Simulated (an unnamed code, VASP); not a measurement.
**One calculation of WC, two programs**

The input INCAR:

```
SYSTEM = WC
PREC     = Accurate       ! precision mode
ENCUT    = 600            ! plane-wave cutoff, eV
EDIFF    = 1E-7           ! SCF threshold, eV
ISMEAR   = -1             ! smearing method
SIGMA    = 0.05           ! smearing width, eV
LREAL    = .False.        ! projectors in reciprocal space
LASPH    = .True.         ! aspherical terms in the spheres
NELM     = 80             ! most SCF steps
ALGO     = Normal         ! electronic algorithm
ISIF     = 3              ! what is computed and relaxed
LWAVE    = .False.        ! write WAVECAR
LCHARG   = .False.        ! write CHGCAR
GGA      = PE             ! functional
IVDW     = 12             ! dispersion correction
IBRION   = 2              ! ionic algorithm
NSW      = 60             ! ionic steps
EDIFFG   = -0.01          ! ionic threshold
```

KPOINTS

```
Automatic mesh
0
Gamma
  10 10 6
  0 0 0
```

The input POSCAR:

```
WC
1.0
    1.6403461100     -2.1180379000      0.0000000000
    1.6403461100      2.1180379000      0.0000000000
    0.0000000000      0.0000000000      4.3094211000
W C
1 1
Direct
    0.5000000000      0.5000000000      0.5000000000
    0.0000000000      0.0000000000      0.0000000000
```

The input input.yaml:

```yaml
crystal:
  lattice:
    - [1.64034611, -2.1180379, 0.0]
    - [1.64034611, 2.1180379, 0.0]
    - [0.0, 0.0, 4.3094211]
  atoms:
    - { symbol: W, position: [0.5, 0.5, 0.5] }
    - { symbol: C, position: [0.0, 0.0, 0.0] }
hamiltonian:
  xc: pbe
  pseudopotentials: { kind: paw }
  dispersion: d3bj
kpoints:
  mp_grid: { grid: [10, 10, 6] }
scf:
  occupations: { method: fermi_dirac, width: 0.05 }
output:
  forces: true
  stress: true
  eigenvalues: true
  write_density: true
  write_potential: true
  elf: true
  volumetric_format: npy
relax:
  f_tol: 0.01
  max_steps: 40
  cell: { stress_tol: 0.05 }
```

Alike in both runs: task relaxation of cell and atoms; functional PBE; dispersion D3(BJ); k mesh 10 × 10 × 6; occupations fermi-dirac, width 0.05 eV; no spin polarisation.

|  | VASP | unnamed code |
| --- | --- | --- |
| version | VASP 6.6.1 | unnamed code |
| potentials or method | VASP PAW PBE potentials, release 64 (W_sv, C) | unnamed-code PAW |
| plane-wave cutoff (eV) | 600 | 420 |
| valence electrons in the cell | 18 | 18 |

The unnamed code gave:

- gap on the k mesh at the Fermi level, each at its own relaxed structure (eV): none
- relaxed volume (Å³/atom): 11.39
- relaxed cell length with the largest relative difference (Å): 3.007

Question: What did VASP give for the same quantities?

Answer: gap on the k mesh at the Fermi level, each at its own relaxed structure (eV): none; relaxed volume (Å³/atom): 11.41; relaxed cell length with the largest relative difference (Å): 3.010.

A gap of «none» marks a metal or a gap that the smearing closes.

Neither program's run includes spin-orbit coupling. Noted on VASP's run: the volume moved by over 15 %. Noted on the unnamed code's run: the volume moved by over 15 %; the plane-wave basis is chosen anew once the cell has moved, so the energies of steps on either side of that aren't comparable.

How long it took:

- unnamed code: 22 s of wall time on 2 threads of an Arm Neoverse V2, started by `dft run input.yaml --threads 2 --pin off --max-ram 5632MiB --backend cpu --events-out ev --progress --plain --runs-dir out`.

Each time is that of a single run on a shared host, so it is rough. The unnamed code's time covers its whole relaxation, of 18 steps. The unnamed code was a development build.
